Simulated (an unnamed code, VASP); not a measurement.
**Two plane-wave programs on ZrS2**

The input INCAR:

```
PREC = Accurate ; ENCUT = 400
EDIFF = 1E-6 ; ISMEAR = 0
SIGMA = 0.05 ; LREAL = F
LASPH = T ; NELM = 120
ALGO = Normal ; ISIF = 2
LWAVE = F ; LCHARG = T
LDIPOL = T ; IDIPOL = 3
DIPOL = 0.5 0.5 0.391 ; GGA = PE
IVDW = 12 ; LELF = T
LVHAR = T ; LVACPOTAV = T
NBANDS = 33 ; GGA_COMPAT = F
NELMDL = -8
```

Contents of KPOINTS:

```
Automatic mesh
0
Gamma
  9 9 1
```

The input POSCAR:

```
ZrS2
1.0
    3.5417235633      0.0000000000      0.0000000000
   -1.7708617817      3.0672225790      0.0000000000
    0.0000000000      0.0000000000     23.8028227272
Zr S
2 4
Direct
    0.0000000000      0.0000000000      0.2552514780
    0.1666666667      0.3333333333      0.5258669188
    0.3333333333      0.6666666667      0.3214497478
    0.3333333333      0.6666666667      0.1890532082
    0.5000000000      1.0000000000      0.5920651886
    0.5000000000      1.0000000000      0.4596686489
```

Input for the unnamed code:

```yaml
crystal:
  lattice:
    - [3.5417235633, 0.0, 0.0]
    - [-1.7708617817, 3.067222579, 0.0]
    - [0.0, 0.0, 23.8028227272]
  atoms:
    - { symbol: Zr, position: [0.0, 0.0, 0.255251478] }
    - { symbol: S, position: [0.3333333333, 0.6666666667, 0.3214497478] }
    - { symbol: S, position: [0.3333333333, 0.6666666667, 0.1890532082] }
    - { symbol: Zr, position: [0.1666666667, 0.3333333333, 0.5258669188] }
    - { symbol: S, position: [0.5, 1.0, 0.5920651886] }
    - { symbol: S, position: [0.5, 1.0, 0.4596686489] }
basis:
  ecutwfc: 420
kpoints:
  mp_grid: { grid: [9, 9, 1] }
hamiltonian:
  xc: pbe
  pseudopotentials: { kind: paw, paw: { folder: soft_1 } }
  dispersion: d3bj
scf:
  occupations: { method: gaussian, width: 0.05 }
output:
  forces: true
  eigenvalues: true
efield:
  axis: 3
  dipole_correction: true
  ramp_width: 0.04
```

Alike in both runs: task single point; functional PBE; dispersion D3(BJ); k mesh 9 × 9 × 1; occupations gaussian, width 0.05 eV; no spin polarisation.

|  | VASP | unnamed code |
| --- | --- | --- |
| version | VASP 6.6.1 | unnamed code |
| potentials or method | VASP PAW PBE potentials, release 64 (Zr_sv, S), cutoff 400 eV | scalar-relativistic, plane waves, PAW |
| valence electrons in the cell | 48 | 48 |

|  | VASP | unnamed code | unnamed code less VASP |
| --- | --- | --- | --- |
| gap on the k mesh at the Fermi level (eV) | 0.71 | 0.70 | -0.008 |
| least direct gap on the mesh (eV) | 1.00 | 0.99 | -0.011 |
| rms of the force components (eV/Å) | 0.028 | 0.028 | +0.0001 |

How long it took:

|  | unnamed code | VASP |
| --- | --- | --- |
| wall time | 20 s | not given |
| run on | 1 thread | 1 core |
| processor | Intel Xeon Platinum 8488C (Sapphire Rapids) | AMD EPYC 7R13 |
| launch command | `dft run input.yaml --threads 1 --pin off --max-ram 3072MiB --backend cpu --events-out ev --progress --plain --runs-dir out` | `mpirun -np 1 vasp_std > vasp.out` |

Each time is that of a single run on a host shared with other jobs, which can slow it. A run may also have computed things that aren't shown. The unnamed code was a development build.
